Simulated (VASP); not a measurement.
# In2O3 (R-3c) in VASP: notebook

Runs on In2O3. Level: LDA. Tasks: single point.

Program: VASP 6.6.1. These are calculated values, not measurements. Logs are shortened: lines on timing, memory, paths and dates and some standing lists are left out, and cuts for length are marked.

## Step 1: The cell of the first run

It takes space group R-3c (No. 167, trigonal). The conventional cell has a = 5.025 Å, b = 5.025 Å, c = 13.222 Å, α = 90.00°, β = 90.00°, γ = 120.00°. Within 2.6 Å of In (site symmetry 3) lie 6 O at 1.94 to 2.06 Å. O (site symmetry 2) has 4 In at 1.94 to 2.06 Å and 4 O at 2.57 to 2.68 Å within 2.7 Å.

## Step 2: Single point, LDA (strain -0.080 along x and y, -0.080 along z)

Input file INCAR:

```
  ALGO = Normal
  EDIFF = 1E-6
  ENCUT = 520
  GGA = CA
  ISIF = 2
  ISMEAR = 0
  LASPH = T
  LCHARG = T
  LELF = T
  LREAL = F
  LVHAR = T
  LWAVE = F
  NBANDS = 55
  NELM = 100
  PREC = Accurate
  SIGMA = 0.05
```

Input file KPOINTS:

```
k-points
0
Gamma
  6 6 6
```

Input file POSCAR:

```
In2O3
1.0
    2.5124212236      1.4505470698      4.4074589539
   -2.5124212236      1.4505470698      4.4074589539
    0.0000000000     -2.9010941396      4.4074589539
In O
4 6
Direct
    0.3576778379      0.3576778379      0.3576778379
    0.1423221621      0.1423221621      0.1423221621
    0.6423221621      0.6423221621      0.6423221621
    0.8576778379      0.8576778379      0.8576778379
    0.5455327428      0.9544672572      0.2500000000
    0.2500000000      0.5455327428      0.9544672572
    0.9544672572      0.2500000000      0.5455327428
    0.4544672572      0.0455327428      0.7500000000
    0.7500000000      0.4544672572      0.0455327428
    0.0455327428      0.7500000000      0.4544672572
```

Potentials or basis: VASP PAW LDA potentials, release 64 (In_d, O).

Command:

```console
cat potpaw_LDA.64/In_d/POTCAR potpaw_LDA.64/O/POTCAR > POTCAR
mpirun -np 1 vasp_std > vasp.out
```

OUTCAR:

```text
EDIFF = 1E-6
   ENCUT = 520
   GGA = CA
   ISIF = 2
   ISMEAR = 0
   LASPH = T
   LREAL = F
   NELM = 100
   PREC = Accurate

 ion  position               nearest neighbor table
   1  0.358  0.358  0.358-  10 1.94   8 1.94   9 1.94   5 2.06   6 2.06   7 2.06   2 2.85   3 2.97
                             3 2.97   3 2.97   2 3.29   2 3.29   2 3.29   4 3.64   4 3.64   4 3.64
   2  0.142  0.142  0.142-   9 1.94   8 1.94  10 1.94   5 2.06   7 2.06   6 2.06   1 2.85   4 2.97
                             4 2.97   4 2.97   1 3.29   1 3.29   1 3.29   3 3.64   3 3.64   3 3.64
   3  0.642  0.642  0.642-   7 1.94   5 1.94   6 1.94   8 2.06   9 2.06  10 2.06   4 2.85   1 2.97
                             1 2.97   1 2.97   4 3.29   4 3.29   4 3.29   2 3.64   2 3.64   2 3.64
   4  0.858  0.858  0.858-   6 1.94   5 1.94   7 1.94   8 2.06  10 2.06   9 2.06   3 2.85   2 2.97
                             2 2.97   2 2.97   3 3.29   3 3.29   3 3.29   1 3.64   1 3.64   1 3.64
   5  0.546  0.954  0.250-   3 1.94   4 1.94   1 2.06   2 2.06
   6  0.250  0.546  0.954-   4 1.94   3 1.94   1 2.06   2 2.06
   7  0.954  0.250  0.546-   3 1.94   4 1.94   2 2.06   1 2.06
   8  0.454  0.046  0.750-   1 1.94   2 1.94   3 2.06   4 2.06
   9  0.750  0.454  0.046-   2 1.94   1 1.94   3 2.06   4 2.06
  10  0.046  0.750  0.454-   1 1.94   2 1.94   4 2.06   3 2.06

  LATTYP: Found a trigonal (rhomboedric) cell.
 ALAT       =     5.2765558499
 COS(alpha) =     0.5465662693

  Lattice vectors:

 A1 = (   2.5124212236,   1.4505470698,   4.4074589539)
 A2 = (  -2.5124212236,   1.4505470698,   4.4074589539)
 A3 = (   0.0000000000,  -2.9010941396,   4.4074589539)

Analysis of symmetry for initial positions (statically):
=====================================================================
 Subroutine PRICEL returns:
 Original cell was already a primitive cell.

 Routine SETGRP: Setting up the symmetry group for a
 trigonal (rhombohedral) supercell.

 Subroutine GETGRP returns: Found 12 space group operations
 (whereof  6 operations were pure point group operations)
 out of a pool of 12 trial point group operations.

The static configuration has the point symmetry S_6 .
 The point group associated with its full space group is D_3d.

Analysis of symmetry for dynamics (positions and initial velocities):
=====================================================================
 Subroutine PRICEL returns:
 Original cell was already a primitive cell.

 Routine SETGRP: Setting up the symmetry group for a
 trigonal (rhombohedral) supercell.

 Subroutine GETGRP returns: Found 12 space group operations
 (whereof  6 operations were pure point group operations)
 out of a pool of 12 trial point group operations.

The dynamic configuration has the point symmetry S_6 .
 The point group associated with its full space group is D_3d.

 Subroutine INISYM returns: Found 12 space group operations
 (whereof  6 operations are pure point group operations),
 and found     1 'primitive' translations

----------------------------------------------------------------------------------------

                                     Primitive cell

  volume of cell :      96.3749

  direct lattice vectors                    reciprocal lattice vectors
     2.512421224  1.450547070  4.407458954     0.199011215  0.114899178  0.075629368
    -2.512421224  1.450547070  4.407458954    -0.199011215  0.114899178  0.075629368
     0.000000000 -2.901094140  4.407458954     0.000000000 -0.229798357  0.075629368

  length of vectors
     5.276555850  5.276555850  5.276555850     0.241923720  0.241923720  0.241923720

  position of ions in fractional coordinates (direct lattice)
     0.357677838  0.357677838  0.357677838
     0.142322162  0.142322162  0.142322162
     0.642322162  0.642322162  0.642322162
     0.857677838  0.857677838  0.857677838
     0.545532743  0.954467257  0.250000000
     0.250000000  0.545532743  0.954467257
     0.954467257  0.250000000  0.545532743
     0.454467257  0.045532743  0.750000000
     0.750000000  0.454467257  0.045532743
[... 50 lines left out ...]
  Fermi-wavevector in a.u.,A,eV,Ry     =   1.588234  3.001327 34.320517  2.522487
  Thomas-Fermi vector in A             =   2.687269
   LORBIT       =      0    0 simple, 1 ext, 2 COOP (PROOUT), +10 PAW based schemes
   GGA     = CA    functional components
   LHFCALC =     F    Hartree Fock is set to
   AEXX    =    0.0000 exact exchange contribution
   IVDW    =     0    specifies the selected vdW correction
   LEPSILON=     F    determine dielectric tensor
   LRPA    =     F    only Hartree local field effects (RPA)
 non-spin polarized calculation
 Gauss-broadening in eV      SIGMA  =   0.05
  energy-cutoff  :      520.00
  volume of cell :       96.37
 maximum number of plane-waves:      2615
   NGX = 19   NGY = 19   NGZ = 19

 number of electron      88.0000019 magnetization

 Free energy of the ion-electron system (eV)
  ---------------------------------------------------
  ext. energy  EPLUGINS =         0.00000000
  ---------------------------------------------------
  free energy    TOTEN  =       -57.74929152 eV

  energy without entropy =      -57.74929152  energy(sigma->0) =      -57.74929152

 E-fermi :   9.7135     XC(G=0): -13.2438

 val. band max:        9.4849272464   @ k =   0.0000   0.0000   0.0000
 cond. band min:      12.3369084018   @ k =   0.0000   0.0000   0.0000
 fundamental gap:      2.8519811554
 Fermi energy:         9.7134736478

 k-point     1 :       0.0000    0.0000    0.0000
  band No.  band energies     occupation
      1     -10.5582      2.00000
      2      -9.0089      2.00000
      3      -9.0089      2.00000
      4      -8.5783      2.00000
      5      -8.5783      2.00000
      6      -8.4520      2.00000
[... 47 lines left out ...]
     54      21.3933      0.00000
     55      21.5297      0.00000

 k-point     2 :       0.1667    0.0000   -0.0000
  band No.  band energies     occupation
      1     -10.4270      2.00000
      2      -8.9925      2.00000
      3      -8.9824      2.00000
      4      -8.7079      2.00000
      5      -8.6112      2.00000
      6      -8.4997      2.00000
[... 1268 lines left out ...]
 k-point    24 :      -0.3333    0.5000    0.1667
  band No.  band energies     occupation
      1      -9.6393      2.00000
      2      -9.3875      2.00000
      3      -9.0408      2.00000
      4      -8.9091      2.00000
      5      -8.7107      2.00000
      6      -8.5085      2.00000
[... 47 lines left out ...]
     54      21.0779      0.00000
     55      21.9672      0.00000

 [... further k-points ...]
[... 5 lines left out ...]
  --------------------------------------------------------------------------------------
  -------------------------------------------------------------------------------------
  Total       53.9177017     53.9177017     46.2900929      0.0000000      0.0000000      0.0000000
  in kB      896.3510826    896.3510827    769.5464315      0.0000000      0.0000000      0.0000000
  external PRESSURE =     854.0828656 kB  Pullay stress =       0.0000000 kB

 VOLUME and BASIS-vectors are now :
 -----------------------------------------------------------------------------
  energy-cutoff  :      520.00
  volume of cell :       96.37
      direct lattice vectors                 reciprocal lattice vectors
     2.512421224  1.450547070  4.407458954     0.199011215  0.114899178  0.075629368
    -2.512421224  1.450547070  4.407458954    -0.199011215  0.114899178  0.075629368
     0.000000000 -2.901094140  4.407458954     0.000000000 -0.229798357  0.075629368

 POSITION                                       TOTAL-FORCE (eV/Angst)
 -----------------------------------------------------------------------------------
      0.00000      0.00000      4.72935        -0.000000      0.000000      1.030966
      0.00000      0.00000      1.88184        -0.000000     -0.000000     -1.030966
      0.00000      0.00000      8.49303        -0.000000     -0.000000     -1.030966
      0.00000      0.00000     11.34054        -0.000000      0.000000      1.030966
     -1.02742      1.45055      7.71305        -0.022973      0.000000     -0.000000
     -0.74250     -1.61504      7.71305         0.011486     -0.019895     -0.000000
      1.76992      0.16449      7.71305         0.011486      0.019895     -0.000000
      1.02742     -1.45055      5.50932         0.022973      0.000000     -0.000000
      0.74250      1.61504      5.50932        -0.011486      0.019895     -0.000000
     -1.76992     -0.16449      5.50932        -0.011486     -0.019895     -0.000000
 -----------------------------------------------------------------------------------
    total drift:                                0.000000     -0.000000     -0.000000

  FREE ENERGIE OF THE ION-ELECTRON SYSTEM (eV)
  ---------------------------------------------------
  free  energy   TOTEN  =       -57.7492915154 eV

  energy  without entropy=      -57.7492915154  energy(sigma->0) =      -57.74929152
```

Wall time 100 s (1 thread of Intel Xeon 6975P-C (Granite Rapids), shared host); peak memory 0.27 GiB.

Results:

```yaml
Free_energy: -57.7493 eV
Pressure: 85.4 GPa
Largest_force: 1.031 eV/Å
Band_gap_on_the_k_mesh: 2.85 eV
```

Forces in eV/Å, atoms in the order of the input:
```
In   0.000  0.000  1.031
In   0.000  0.000 -1.031
In   0.000  0.000 -1.031
In   0.000  0.000  1.031
O   -0.023  0.000  0.000
O    0.011 -0.020  0.000
O    0.011  0.020  0.000
O    0.023  0.000  0.000
O   -0.011  0.020  0.000
O   -0.011 -0.020  0.000
```

Caveat: the cell differs from its parent crystal (strain -0.080 along x and y, -0.080 along z); the stress differs along the axes, from 77 to 90 GPa; spin-orbit coupling is left out, which moves the levels of the heavy elements; forces of over 1 eV/Å act on the atoms, so gaps and moduli don't describe the material at rest.

## Step 3: Single point, LDA (strain +0.080 along x and y, +0.040 along z)

Input file INCAR:

```
SYSTEM = In2O3
PREC = Accurate
ENCUT = 520
EDIFF = 1E-7
ISMEAR = 0
SIGMA = 0.05
LREAL = .FALSE.
LASPH = .TRUE.
NELM = 80
ALGO = Normal
ISIF = 2
LWAVE = .FALSE.
LCHARG = .FALSE.
GGA = CA
NBANDS = 55
```

Input file KPOINTS:

```
regular mesh
0
G
  6 6 6
  0 0 0
```

POSCAR, as its differences from that of step 2:

```diff
@@ -2,5 +2,5 @@
 1.0
-    2.5124212236      1.4505470698      4.4074589539
-   -2.5124212236      1.4505470698      4.4074589539
-    0.0000000000     -2.9010941396      4.4074589539
+    2.9493640452      1.7028161254      4.9823449044
+   -2.9493640452      1.7028161254      4.9823449044
+    0.0000000000     -3.4056322508      4.9823449044
 In O
```

Potentials or basis: VASP PAW LDA potentials, release 64 (In_d, O).

Command:

```console
cat potpaw_LDA.64/In_d/POTCAR potpaw_LDA.64/O/POTCAR > POTCAR
mpirun -np 1 vasp_std > vasp.out
```

Wall time 3 min (1 thread of Intel Xeon 6975P-C (Granite Rapids), shared host); peak memory 0.36 GiB.

Results (log left out):

- Free energy: -61.3689 eV
- Pressure: -22.8 GPa
- Largest force: 0.205 eV/Å
- Band gap on the k mesh: zero (filled and empty bands touch)

Forces in eV/Å, atoms in the order of the input:
```
In   0.000  0.000 -0.205
In   0.000  0.000  0.205
In   0.000  0.000  0.205
In   0.000  0.000 -0.205
O   -0.013  0.000  0.000
O    0.007 -0.011  0.000
O    0.007  0.011  0.000
O    0.013  0.000  0.000
O   -0.007  0.011  0.000
O   -0.007 -0.011  0.000
```

Stress tensor (GPa, compression positive):
```
-25.60   0.00   0.00
  0.00 -25.60   0.00
  0.00   0.00 -17.22
```

Levels at points of the mesh, in eV from the Fermi level:
```tsv
k point	band 40	band 41	band 42	band 43	band 44	band 45	band 46	band 47	band 48	band 49
(0.00, 0.00, 0.00)	-0.33	-0.28	-0.28	-0.27	-0.27	-0.05	4.32	4.54	5.44	7.35
(0.50, 0.00, 0.00)	-0.84	-0.64	-0.64	-0.12	-0.12	3.52	3.52	4.32	4.32	7.08
(0.50, 0.50, 0.00)	-0.78	-0.57	-0.41	-0.18	-0.12	3.63	3.99	4.71	4.83	6.21
(0.50, 0.50, 0.50)	-0.98	-0.31	-0.31	-0.31	-0.31	3.11	3.11	5.23	5.23	7.03
```

Caveat: the cell differs from its parent crystal (strain +0.080 along x and y, +0.040 along z); the stress differs along the axes, from -26 to -17 GPa; semilocal functionals underestimate gaps, and a narrow one can read as zero; spin-orbit coupling is left out, which moves the levels of the heavy elements.

## Step 4: Single point, LDA (strain -0.080 along x and y, -0.040 along z)

Input file INCAR:

```
SYSTEM = In2O3
PREC = Accurate
ENCUT = 520
EDIFF = 1E-6
ISMEAR = 0
SIGMA = 0.05
LREAL = .FALSE.
LASPH = .TRUE.
NELM = 100
ALGO = Normal
ISIF = 2
LWAVE = .FALSE.
LCHARG = .TRUE.
LELF = .TRUE.
LVHAR = .TRUE.
NBANDS = 55
```

Input file KPOINTS:

```
Automatic mesh
0
G
  6 6 6
  0 0 0
```

POSCAR, as its differences from that of step 3:

```diff
@@ -2,5 +2,5 @@
 1.0
-    2.9493640452      1.7028161254      4.9823449044
-   -2.9493640452      1.7028161254      4.9823449044
-    0.0000000000     -3.4056322508      4.9823449044
+    2.5124212236      1.4505470698      4.5990876040
+   -2.5124212236      1.4505470698      4.5990876040
+    0.0000000000     -2.9010941396      4.5990876040
 In O
```

Command:

```console
cat potpaw_LDA.64/In_d/POTCAR potpaw_LDA.64/O/POTCAR > POTCAR
mpirun -np 1 vasp_std > vasp.out
```

Wall time 97 s (1 thread of Intel Xeon 6975P-C (Granite Rapids), shared host); peak memory 0.27 GiB.

Results (log left out):

| Quantity | Value |
| --- | --- |
| Free energy | -59.4483 eV |
| Pressure | 66.2 GPa |
| Largest force | 0.352 eV/Å |
| Band gap on the k mesh | 2.54 eV |

Forces in eV/Å, atoms in the order of the input:
```
In   0.000  0.000 -0.073
In   0.000  0.000  0.073
In   0.000  0.000  0.073
In   0.000  0.000 -0.073
O   -0.352  0.000  0.000
O    0.176 -0.305  0.000
O    0.176  0.305  0.000
O    0.352  0.000  0.000
O   -0.176  0.305  0.000
O   -0.176 -0.305  0.000
```

Stress tensor (GPa, compression positive):
```
72.70  0.00  0.00
 0.00 72.70  0.00
 0.00  0.00 53.06
```

Levels at points of the mesh, in eV from the valence-band top:
| k point | band 42 | band 43 | band 44 | band 45 | band 46 | band 47 |
| --- | --- | --- | --- | --- | --- | --- |
| (0.00, 0.00, 0.00) | -0.76 | 0.00 | 0.00 | 2.54 | 6.10 | 7.92 |
| (0.50, 0.00, 0.00) | -1.13 | -0.40 | -0.40 | 6.25 | 6.25 | 7.10 |
| (0.50, 0.50, 0.00) | -0.61 | -0.32 | -0.29 | 6.71 | 6.80 | 7.68 |
| (0.50, 0.50, 0.50) | -0.39 | -0.39 | -0.39 | 5.52 | 5.52 | 8.93 |

Caveat: the cell differs from its parent crystal (strain -0.080 along x and y, -0.040 along z); the stress differs along the axes, from 53 to 73 GPa; spin-orbit coupling is left out, which moves the levels of the heavy elements.

## Step 5: Single point, LDA (strain +0.080 along x and y, +0.080 along z)

Input file INCAR:

```
SYSTEM = In2O3
PREC     = Accurate       ! precision mode
ENCUT    = 520            ! plane-wave cutoff, eV
EDIFF    = 1E-7           ! SCF threshold, eV
ISMEAR   = 0              ! smearing method
SIGMA    = 0.05           ! smearing width, eV
LREAL    = .FALSE.        ! projectors in reciprocal space
LASPH    = .TRUE.         ! aspherical terms in the spheres
NELM     = 60             ! most SCF steps
ALGO     = Normal         ! electronic algorithm
ISIF     = 2              ! what is computed and relaxed
LWAVE    = .FALSE.        ! write WAVECAR
LCHARG   = .TRUE.         ! write CHGCAR
LELF     = .TRUE.         ! ELF
LVHAR    = .TRUE.       
NBANDS   = 55             ! bands
```

Input file KPOINTS:

```
regular mesh
0
G
  6 6 6
  0 0 0
```

POSCAR, as its differences from that of step 4:

```diff
@@ -2,5 +2,5 @@
 1.0
-    2.5124212236      1.4505470698      4.5990876040
-   -2.5124212236      1.4505470698      4.5990876040
-    0.0000000000     -2.9010941396      4.5990876040
+    2.9493640452      1.7028161254      5.1739735545
+   -2.9493640452      1.7028161254      5.1739735545
+    0.0000000000     -3.4056322508      5.1739735545
 In O
```

Command:

```console
cat potpaw_LDA.64/In_d/POTCAR potpaw_LDA.64/O/POTCAR > POTCAR
mpirun -np 1 vasp_std > vasp.out
```

Wall time 2.9 min (1 thread of Intel Xeon 6975P-C (Granite Rapids), shared host); peak memory 0.37 GiB.

It converged, with:

```
Free energy            : -60.6627 eV
Pressure               : -24.6 GPa
Largest force          : 0.342 eV/Å
Band gap on the k mesh : zero (bands 44 and 45 overlap by 0.16 eV)
```

Forces in eV/Å, atoms in the order of the input:
```
In   0.000  0.000 -0.342
In   0.000  0.000  0.342
In   0.000  0.000  0.342
In   0.000  0.000 -0.342
O    0.006  0.000  0.000
O   -0.003  0.006  0.000
O   -0.003 -0.006  0.000
O   -0.006  0.000  0.000
O    0.003 -0.006  0.000
O    0.003  0.006  0.000
```

Stress tensor (GPa, compression positive):
```
-25.88   0.00   0.00
  0.00 -25.88   0.00
  0.00   0.00 -22.16
```

Levels at points of the mesh, in eV from the Fermi level:
```
           k point  band 40  band 41  band 42  band 43  band 44  band 45  band 46  band 47  band 48  band 49
(0.00, 0.00, 0.00)    -0.30    -0.24    -0.24    -0.24    -0.24    -0.20     4.20     4.27     5.39     7.21
(0.50, 0.00, 0.00)    -0.76    -0.65    -0.65    -0.11    -0.11     3.34     3.34     4.12     4.12     7.03
(0.50, 0.50, 0.00)    -0.69    -0.50    -0.43    -0.20    -0.12     3.41     3.83     4.48     4.70     6.04
(0.50, 0.50, 0.50)    -0.93    -0.24    -0.24    -0.24    -0.24     2.91     2.91     5.00     5.00     6.95
```

Caveat: the cell differs from its parent crystal (strain +0.080 along x and y, +0.080 along z); the cell stands under tension; semilocal functionals underestimate gaps, and a narrow one can read as zero; spin-orbit coupling is left out, which moves the levels of the heavy elements.

## Step 6: Overview

```csv
cell,gap on the mesh (eV),pressure (GPa),largest force (eV/Å)
"a = 5.277 Å, angles 56.9°, 10 atoms",2.85,85.4,1.03
"a = 6.035 Å, angles 58.5°, 10 atoms",none,-22.8,0.21
"a = 5.438 Å, angles 55.0°, 10 atoms",2.54,66.2,0.35
"a = 6.194 Å, angles 56.9°, 10 atoms",none,-24.6,0.34
```

Alike in all rows: task single point; level LDA; potentials or basis VASP PAW LDA potentials, release 64 (In_d, O); no spin polarisation; k mesh 6 × 6 × 6; cutoff (eV) 520; smearing gaussian 0.05 eV.

Caveats: spin-orbit coupling is left out, which moves the levels of the heavy elements; semilocal functionals underestimate gaps, and a narrow one can read as zero (at least some runs); the stress differs along the axes, from 77 to 90 GPa (at least some runs); forces of over 1 eV/Å act on the atoms, so gaps and moduli don't describe the material at rest (at least some runs); the stress differs along the axes, from -26 to -17 GPa (at least some runs); the stress differs along the axes, from 53 to 73 GPa (at least some runs); the cell stands under tension (at least some runs).

Absolute energies hang on the potentials; compare differences alone.

The gap in the log of VASP goes by the Fermi energy; the results here count the filled bands.